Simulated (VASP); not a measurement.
Input of a VASP 6.6.1 run:

POSCAR

```
LiMgBN2
1.0
   -1.8466208334      1.8466208334      4.3381174531
    1.8466208334     -1.8466208334      4.3381174531
    1.8466208334      1.8466208334     -4.3381174531
Li Mg B N
1 1 1 2
Direct
    0.2500000000      0.7500000000      0.5000000000
    0.7500000000      0.2500000000      0.5000000000
    0.5000000000      0.5000000000      0.0000000000
    0.6508939408      0.6508939408      0.0000000000
    0.3491060592      0.3491060592      0.0000000000
```

Contents of INCAR.step1:

```
SYSTEM = LiMgBN2
PREC = Accurate ; ENCUT = 520
ISMEAR = 0 ; SIGMA = 0.01
LREAL = .FALSE. ; LASPH = .TRUE.
NELM = 80 ; NBANDS = 17
GGA = PE ; ALGO = Normal
EDIFF = 1E-4 ; LWAVE = .TRUE.
LCHARG = .FALSE.
```

File INCAR.step2:

```
SYSTEM = LiMgBN2
PREC = Accurate ; ENCUT = 520
EDIFF = 1E-6 ; ISMEAR = 0
SIGMA = 0.01 ; LREAL = .FALSE.
LASPH = .TRUE. ; NELM = 80
ALGO = Normal ; ISIF = 2
LWAVE = .FALSE. ; LCHARG = .FALSE.
METAGGA = R2SCAN ; LMIXTAU = .TRUE.
NBANDS = 17 ; ISTART = 1
```

File KPOINTS:

```
regular mesh
0
G
  8 8 8
  0 0 0
```

Potentials or basis: VASP PAW PBE potentials, release 64 (Li_sv, Mg, B, N).

Run with:

```bash
$ cat potpaw_PBE.64/Li_sv/POTCAR potpaw_PBE.64/Mg/POTCAR potpaw_PBE.64/B/POTCAR potpaw_PBE.64/N/POTCAR > POTCAR
$ cp INCAR.step1 INCAR
$ mpirun -np 1 vasp_std > vasp.out
$ cp INCAR.step2 INCAR
$ mpirun -np 1 vasp_std > vasp.out
```

(1) What does it give for the band gap on the k mesh?

(2) Predict the largest force.

Results:

(1) 3.15 eV (least direct gap 3.97 eV).

(2) 1.143 eV/Å.

Caveat: the PAW data sets were made with another functional, which shifts forces and pressure a little.

Timing: the r2SCAN single point behind this (5 atoms in its input) took 2.8 min of wall time on one MPI rank of Intel Xeon 6975P-C (Granite Rapids). The host was shared with other jobs, which can slow a run.
